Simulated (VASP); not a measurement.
CaF: single point with PBE

Crystal: CaF.

```
Ca F
1.0
     3.46964    0.00000    0.00000
    -1.73482    3.00480    0.00000
     0.00000    0.00000    8.21685
Ca F
2 2
Direct
  0.33333 0.66667 0.34051
  0.66667 0.33333 0.84051
  0.33333 0.66667 0.03449
  0.66667 0.33333 0.53449
```

This cell differs from its parent crystal: Br replaced by F, lengths x 0.872, strained.

```
Program                : VASP 6.6.1
Task                   : single point
Functional             : PBE
Potentials or basis    : VASP PAW PBE potentials, release 64 (Ca_sv, F)
Cutoff                 : 600 eV
k mesh                 : 6 × 6 × 2
Occupations            : gaussian, width 0.1 eV
Spin                   : no spin polarisation
Dipole correction      : no
Further INCAR settings : ALGO = Normal; EDIFF = 1e-06; NBANDS = 25
```

| Item | Value |
| --- | --- |
| Pressure | -0.5 GPa |
| Largest force | 0.239 eV/Å |
| Band gap on the k mesh | zero (bands 17 and 18 overlap by 2.58 eV) |

Forces in eV/Å, atoms in the order of the input:
```
Ca   0.000  0.000  0.239
Ca   0.000  0.000  0.239
F    0.000  0.000 -0.239
F    0.000  0.000 -0.239
```

Stress tensor (GPa, compression positive):
```
  4.62   0.00   0.00
  0.00   4.62   0.00
  0.00   0.00 -10.62
```

Levels at points of the mesh, in eV from the Fermi level:
```csv
k point,band 16,band 17,band 18,band 19,band 20,band 21
"(0.00, 0.00, 0.00)",-5.61,-2.33,-0.98,2.24,2.50,2.50
"(0.50, 0.00, 0.00)",-5.74,0.16,0.27,1.33,1.37,3.01
"(0.00, 0.00, 0.50)",-5.64,-1.67,-1.67,2.30,2.30,2.55
"(0.50, 0.00, 0.50)",-5.79,0.23,0.23,1.34,1.34,3.42
```

It took 46 s on 1 thread of Intel Xeon 8481C, with other jobs on the host, peak memory 0.23 GiB.

Caveat: the k points lie up to 0.38 Å⁻¹ apart, too coarse for converged energies and pressures of a metal; the cell differs from its parent crystal (Br replaced by F, lengths x 0.872, strained).
